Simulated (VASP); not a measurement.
Write the native input for VASP 6.6.1 that does the following.

| Property | Result |
| --- | --- |
| Task | single point |
| Functional | PBEsol |
| Potentials or basis | VASP PAW PBE potentials, release 64 (Ga_d, As) |
| Cutoff | 520 eV |
| k mesh | 6 × 6 × 6 |
| Occupations | fermi-dirac, width 0.03 eV |
| Spin | no spin polarisation |
| Dipole correction | no |
| Further INCAR settings | ALGO = Normal; EDIFF = 1e-06; NBANDS = 26 |

The structure of GaAs lies in POSCAR:

```
GaAs
1.0
    1.7931056535     -6.1031427137      0.0000000000
    1.7931056535      6.1031427137      0.0000000000
    0.0000000000      0.0000000000      3.5856205214
Ga As
2 2
Direct
    0.3283093892      0.6716906108      0.7500000000
    0.6716906108      0.3283093892      0.2500000000
    0.8863207269      0.1136792731      0.2500000000
    0.1136792731      0.8863207269      0.7500000000
```

The input as run:

INCAR

```
SYSTEM = GaAs
ALGO = Normal
EDIFF = 1E-6
ENCUT = 520
GGA = PS
ISIF = 2
ISMEAR = -1
LASPH = .TRUE.
LCHARG = .FALSE.
LREAL = .FALSE.
LWAVE = .FALSE.
NBANDS = 26
NELM = 100
PREC = Accurate
SIGMA = 0.03
```

KPOINTS

```
k-points
0
G
  6 6 6
  0 0 0
```

Potentials or basis: VASP PAW PBE potentials, release 64 (Ga_d, As).

Command:

```console
$ cat potpaw_PBE.64/Ga_d/POTCAR potpaw_PBE.64/As/POTCAR > POTCAR
$ mpirun -np 1 vasp_std > vasp.out
```

It gave:

The pressure is 0.2 GPa and the largest force is 0.025 eV/Å. The band gap on the k mesh is zero (bands 18 and 19 overlap by 2.31 eV).

Caveat: the PAW data sets were made with another functional, which shifts forces and pressure a little.

Wall time 74 s on 1 thread of AMD EPYC 9R45 96-Core Processor (Zen 5) (shared host), peak memory 0.26 GiB.
